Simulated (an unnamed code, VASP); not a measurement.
**One calculation of TaN, two programs**

```
Ta N
1.0
     0.00000    2.17384    2.17384
     2.17384    0.00000    2.17384
     2.17384    2.17384    0.00000
Ta N
1 1
Direct
  0.50000 0.50869 0.50000
  0.00000 0.88776 0.00000
```

Change from the starting cell: mode 4 frozen in at -0.244 Å and mode 6 at -0.244 Å (largest displacements).

Alike in both runs: task single point; functional LDA; k mesh 18 × 18 × 18; occupations gaussian, width 0.15 eV; no spin polarisation.

```csv
,VASP,unnamed code
version,VASP 6.6.1,unnamed code
potentials or method,"VASP PAW LDA potentials, release 64 (Ta_sv_GW, N), cutoff 600 eV","scalar-relativistic, plane waves, PAW"
valence electrons in the cell,18,18
```

```tsv
	VASP	unnamed code	unnamed code less VASP
gap on the k mesh at the Fermi level (eV)	none	none	-
pressure (GPa)	26.7	25.0	-1.67
traceless stress, the component that is largest in VASP (GPa)	-25.13	-24.76	+0.366
rms of the force components (eV/Å)	2.626	2.583	-0.0426
```

LDA's correlation is that of Perdew and Zunger in VASP and of Perdew and Wang (1992) in the unnamed code. Atom by atom the forces differ by 0.043 eV/Å (rms over components). A gap of «none» marks a metal or a gap that the smearing closes.

Spin-orbit coupling is off throughout.

Cost of the runs:

- unnamed code: 19 s of wall time on 1 thread of an AMD EPYC 7R43 (Zen 3), started by `dft run input.yaml --threads 1 --pin off --max-ram 2048MiB --backend cpu --events-out ev --progress --plain --runs-dir out`.

Each run was timed once on a shared host, so it is rough. A run may also have computed things that aren't shown. The unnamed code was a development build. These times show the scale of the cost.
